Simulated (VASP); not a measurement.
# InP (F-43m) in VASP: settings compared, part 2 of 2

VASP 6.6.1. The steps go on from the part before.

## Step 3: Relaxation of cell and atoms, PBEsol

This run uses another cell than the first one, of 22.73 Å³/atom.

File INCAR:

```
  PREC = Accurate
  ENCUT = 500
  EDIFF = 1E-7
  ISMEAR = -1
  SIGMA = 0.03
  LREAL = False
  LASPH = True
  NELM = 120
  ALGO = Normal
  ISIF = 3
  LWAVE = False
  LCHARG = False
  GGA = PS
  IBRION = 2
  NSW = 100
  EDIFFG = -0.01
  GGA_COMPAT = False
  NELMIN = 4
```

File KPOINTS:

```
regular mesh
0
Gamma
  6 6 6
```

File POSCAR:

```
InP
1.0
    0.0000000000      2.8325958907      2.8325958907
    2.8325958907      0.0000000000      2.8325958907
    2.8325958907      2.8325958907      0.0000000000
In P
1 1
Direct
    0.0000000000      0.0000000000      0.0000000000
    0.2500000000      0.2500000000      0.2500000000
```

Potentials or basis: VASP PAW PBE potentials, release 64 (In_d, P).

Started as:

```bash
cat potpaw_PBE.64/In_d/POTCAR potpaw_PBE.64/P/POTCAR > POTCAR
mpirun -np 1 vasp_std > vasp.out
```

OUTCAR:

```text
PREC = Accurate
   ENCUT = 500
   EDIFF = 1E-7
   ISMEAR = -1
   LREAL = False
   LASPH = True
   NELM = 120
   ISIF = 3
   GGA = PS
   IBRION = 2
   NSW = 100
   EDIFFG = -0.01
   NELMIN = 4

 ion  position               nearest neighbor table
   1  0.000  0.000  0.000-   2 2.45   2 2.45   2 2.45   2 2.45
   2  0.250  0.250  0.250-   1 2.45   1 2.45   1 2.45   1 2.45

  LATTYP: Found a face centered cubic cell.
 ALAT       =     5.6651917814

  Lattice vectors:

 A1 = (   0.0000000000,   2.8325958907,   2.8325958907)
 A2 = (   2.8325958907,   0.0000000000,   2.8325958907)
 A3 = (   2.8325958907,   2.8325958907,   0.0000000000)

Analysis of symmetry for initial positions (statically):
=====================================================================
 Subroutine PRICEL returns:
 Original cell was already a primitive cell.

 Routine SETGRP: Setting up the symmetry group for a
 face centered cubic supercell.

 Subroutine GETGRP returns: Found 24 space group operations
 (whereof 24 operations were pure point group operations)
 out of a pool of 48 trial point group operations.

The static configuration has the point symmetry T_d .

Analysis of symmetry for dynamics (positions and initial velocities):
=====================================================================
 Subroutine PRICEL returns:
 Original cell was already a primitive cell.

 Routine SETGRP: Setting up the symmetry group for a
 face centered cubic supercell.

 Subroutine GETGRP returns: Found 24 space group operations
 (whereof 24 operations were pure point group operations)
 out of a pool of 48 trial point group operations.

The dynamic configuration has the point symmetry T_d .

 Subroutine INISYM returns: Found 24 space group operations
 (whereof 24 operations are pure point group operations),
[... 95 lines left out ...]
   POTIM  = 0.5000    time-step for ionic-motion
   TEBEG  =    0.0;   TEEND  =   0.0 temperature during run
   PSTRESS=    0.0 pullay stress
   NELECT =      18.0000    total number of electrons
   NUPDOWN=      -1.0000    fix difference up-down
   EMIN   =  10.00;   EMAX   =-10.00  energy-range for DOS
   EFERMI =   0.00;   METHOD = LEGACY
   ISMEAR =    -1;   SIGMA  =   0.03  broadening in eV -4-tet -1-fermi 0-gaus
   EFERMI_NEDOS =   21; number of points for ismear=-14 and -15
   IALGO  =     38    algorithm
   IMIX   =      4    mixing-type and parameters
     AMIX     =   0.40;   BMIX     =  1.00
     AMIX_MAG =   1.60;   BMIX_MAG =  1.00
  volume/ion in A,a.u.               =      22.73       153.37
  Fermi-wavevector in a.u.,A,eV,Ry     =   1.202184  2.271799 19.663780  1.445247
  Thomas-Fermi vector in A             =   2.337973
   LORBIT       =      0    0 simple, 1 ext, 2 COOP (PROOUT), +10 PAW based schemes
   GGA     = PS    functional components
   LHFCALC =     F    Hartree Fock is set to
   AEXX    =    0.0000 exact exchange contribution
   IVDW    =     0    specifies the selected vdW correction
   LEPSILON=     F    determine dielectric tensor
   LRPA    =     F    only Hartree local field effects (RPA)
 conjugate gradient relaxation of ions
 non-spin polarized calculation
  energy-cutoff  :      500.00
  volume of cell :       45.46
 maximum number of plane-waves:      1167
 NGX is ok and might be reduce to    30

--------------------------------------- Ionic step        1  -------------------------------------------

 number of electron      17.9999991 magnetization

 Free energy of the ion-electron system (eV)
  ---------------------------------------------------
  ext. energy  EPLUGINS =         0.00000000
  ---------------------------------------------------
  free energy    TOTEN  =        -8.99858305 eV

  energy without entropy =       -8.99858305  energy(sigma->0) =       -8.99858305

------------------------ aborting loop because EDIFF is reached ----------------------------------------

  FORCE on cell =-STRESS in cart. coord.  units (eV):
  Direction    XX          YY          ZZ          XY          YZ          ZX
  --------------------------------------------------------------------------------------
  -------------------------------------------------------------------------------------
  Total        2.7035651      2.7035651      2.7035651      0.0000000      0.0000000      0.0000000
  in kB       95.2935600     95.2935600     95.2935600      0.0000000      0.0000000      0.0000000
  external PRESSURE =      95.2935600 kB  Pullay stress =       0.0000000 kB
[... 59 lines left out ...]
--------------------------------------- Ionic step        3  -------------------------------------------

 number of electron      18.0000005 magnetization

 Free energy of the ion-electron system (eV)
  ---------------------------------------------------
  ext. energy  EPLUGINS =         0.00000000
  ---------------------------------------------------
  free energy    TOTEN  =        -9.14167156 eV

  energy without entropy =       -9.14167071  energy(sigma->0) =       -9.14167114

 E-fermi :   5.2946     XC(G=0):  -9.4353

 val. band max:        4.9971345788   @ k =   0.0000   0.0000   0.0000
 cond. band min:       5.5591463691   @ k =   0.0000   0.0000   0.0000
 fundamental gap:      0.5620117903
 Fermi energy:         5.2946239434

 k-point     1 :       0.0000    0.0000    0.0000
  band No.  band energies     occupation
      1      -9.1418      2.00000
      2      -9.1418      2.00000
      3      -9.1418      2.00000
      4      -8.9922      2.00000
      5      -8.9922      2.00000
      6      -6.4878      2.00000
      7       4.9971      1.99990
      8       4.9971      1.99990
      9       4.9971      1.99990
     10       5.5591      0.00030
     11       9.0082      0.00000
     12       9.0082      0.00000
     13       9.0082      0.00000
[... 267 lines left out ...]
  FREE ENERGIE OF THE ION-ELECTRON SYSTEM (eV)
  ---------------------------------------------------
  free  energy   TOTEN  =        -9.1416715647 eV

  energy  without entropy=       -9.1416707116  energy(sigma->0) =       -9.14167114

 reached required accuracy - stopping structural energy minimisation
```

OSZICAR:

```text
N       E                     dE             d eps       ncg     rms          rms(c)
DAV:   1     0.112712610630E+03    0.11271E+03   -0.83406E+03   416   0.156E+03
DAV:   2    -0.152696395813E+01   -0.11424E+03   -0.10965E+03   441   0.327E+02
DAV:   3    -0.923307359903E+01   -0.77061E+01   -0.76533E+01   531   0.907E+01
[... 32 lines left out ...]
DAV:   6    -0.914168639873E+01   -0.47123E-04   -0.59306E-04   629   0.257E-01    0.708E-02
DAV:   7    -0.914167040236E+01    0.15996E-04   -0.48237E-05   451   0.517E-02    0.143E-02
DAV:   8    -0.914167166153E+01   -0.12592E-05   -0.17974E-06   544   0.186E-02    0.656E-03
DAV:   9    -0.914167155908E+01    0.10245E-06   -0.37340E-07   461   0.602E-03    0.127E-03
DAV:  10    -0.914167156468E+01   -0.56027E-08   -0.26814E-08   318   0.286E-03
   3 F= -.91416716E+01 E0= -.91416711E+01  d E =-.143089E+00
```

CONTCAR:

```text
InP
   1.00000000000000
     0.0000000000000000    2.9396530367831692    2.9396530367831692
     2.9396530367831692    0.0000000000000000    2.9396530367831692
     2.9396530367831692    2.9396530367831692    0.0000000000000000
  In              P
     1     1
Direct
     0.0000000000000000    0.0000000000000000    0.0000000000000000
     0.2500000000000000    0.2500000000000000    0.2500000000000000

  0.00000000E+00  0.00000000E+00  0.00000000E+00
  0.00000000E+00  0.00000000E+00  0.00000000E+00
```

It took 58 s on 1 thread of Intel Xeon 8259CL, shared host; peak memory 0.17 GiB.

Results:

| Item | Value |
| --- | --- |
| Free energy | -9.1417 eV |
| Relaxed volume | 25.40 Å³/atom |
| Relaxed cell | a = 4.157 Å, b = 4.157 Å, c = 4.157 Å, α = 60.00°, β = 60.00°, γ = 60.00° |
| Space group after relaxing (to 0.1 Å) | F-43m (No. 216) |
| Energy gained by relaxing | 71.5 meV/atom |
| Ionic steps | 3 |
| Pressure after relaxing | 0.0 GPa |
| Band gap on the k mesh | 0.56 eV |

Step by step:
| step | energy change (eV) | largest force (eV/Å) | pressure (GPa) | volume (Å³) |
| --- | --- | --- | --- | --- |
| 1 | 0.0000 | 0.0000 | 9.53 | 45.46 |
| 2 | -0.0822 | 0.0000 | -4.33 | 54.94 |
| 3 | -0.1431 | 0.0000 | -0.03 | 50.81 |

Final structure:
```cif
data_structure
_symmetry_space_group_name_H-M 'P 1'
_symmetry_Int_Tables_number 1
_cell_length_a 4.1573
_cell_length_b 4.1573
_cell_length_c 4.1573
_cell_angle_alpha 60.000
_cell_angle_beta 60.000
_cell_angle_gamma 60.000
_cell_volume 50.81
loop_
_atom_site_label
_atom_site_type_symbol
_atom_site_fract_x
_atom_site_fract_y
_atom_site_fract_z
_atom_site_occupancy
In1 In 0.00000 0.00000 0.00000 1
P1 P 0.25000 0.25000 0.25000 1
```

Caveat: semilocal functionals underestimate gaps, and a narrow one can read as zero; the PAW data sets were made with another functional, which shifts forces and pressure a little; spin-orbit coupling is left out, which moves the levels of the heavy elements.

## Step 4: Single point, r2SCAN+rVV10

This run uses another cell than the first one, of 25.49 Å³/atom.

File POSCAR:

```
InP
1.0
    0.0000000000      2.9429201755      2.9429201755
    2.9429201755      0.0000000000      2.9429201755
    2.9429201755      2.9429201755      0.0000000000
In P
1 1
Direct
    0.0000000000      0.0000000000      0.0000000000
    0.2500000000      0.2500000000      0.2500000000
```

File INCAR.step1:

```
PREC = Accurate
ENCUT = 550
ISMEAR = -1
SIGMA = 0.03
LREAL = False
LASPH = True
NELM = 120
NBANDS = 16
GGA = PE
ALGO = Normal
EDIFF = 1E-5
LWAVE = True
LCHARG = False
GGA_COMPAT = False
```

File INCAR.step2:

```
PREC = Accurate
ENCUT = 550
EDIFF = 1E-6
ISMEAR = -1
SIGMA = 0.03
LREAL = False
LASPH = True
NELM = 120
ALGO = Normal
ISIF = 2
LWAVE = False
LCHARG = False
METAGGA = R2SCAN
LMIXTAU = True
LUSE_VDW = True
IVDW_NL = 2
BPARAM = 11.95
CPARAM = 0.0093
NBANDS = 16
ISTART = 1
GGA_COMPAT = False
```

File KPOINTS:

```
regular mesh
0
Gamma
  8 8 8
```

Started as:

```bash
cat potpaw_PBE.64/In_d/POTCAR potpaw_PBE.64/P/POTCAR > POTCAR
cp INCAR.step1 INCAR
mpirun -np 1 vasp_std > vasp.out
cp INCAR.step2 INCAR
mpirun -np 1 vasp_std > vasp.out
```

It took 3.2 min on 1 thread of Intel Xeon 8259CL, shared host; peak memory 0.33 GiB.

It converged, with:

- Free energy: -31.8116 eV
- Pressure: 0.0 GPa
- Band gap on the k mesh: 1.07 eV

Levels at points of the mesh, in eV from the valence-band top:
```tsv
k point	band 5	band 6	band 7	band 8	band 9	band 10	band 11	band 12	band 13	band 14
(0.00, 0.00, 0.00)	-14.44	-11.92	0.00	0.00	0.00	1.07	4.42	4.42	4.42	8.96
(0.50, 0.00, 0.00)	-14.43	-10.15	-5.83	-0.99	-0.99	1.80	5.13	5.13	7.44	9.96
(0.50, 0.50, 0.00)	-14.40	-9.49	-5.83	-2.38	-2.38	1.97	2.51	9.75	10.21	10.21
```

Caveat: the PAW data sets were made with another functional, which shifts forces and pressure a little; spin-orbit coupling is left out, which moves the levels of the heavy elements.

## Step 5: The runs side by side

| task | level | cell | k mesh | cutoff (eV) | gap on the mesh (eV) | pressure (GPa) |
| --- | --- | --- | --- | --- | --- | --- |
| single point | PBEsol | a = 4.157 Å, angles 60.0°, 2 atoms | 6 × 6 × 6 | 500 | 0.56 | 0.0 |
| relaxation of cell and atoms | PBEsol | relaxed from a = 4.006 Å, angles 60.0°, 2 atoms | 6 × 6 × 6 | 500 | 0.56 | 0.0 |
| single point | r2SCAN+rVV10 | a = 4.162 Å, angles 60.0°, 2 atoms | 8 × 8 × 8 | 550 | 1.07 | 0.0 |

Alike in all rows: potentials or basis VASP PAW PBE potentials, release 64 (In_d, P); no spin polarisation; smearing fermi-dirac 0.03 eV.

Caveats: the PAW data sets were made with another functional, which shifts forces and pressure a little; spin-orbit coupling is left out, which moves the levels of the heavy elements; semilocal functionals underestimate gaps, and a narrow one can read as zero (at least some runs).

Total energies depend on the potentials used, so only differences within one code and one set of settings carry meaning.
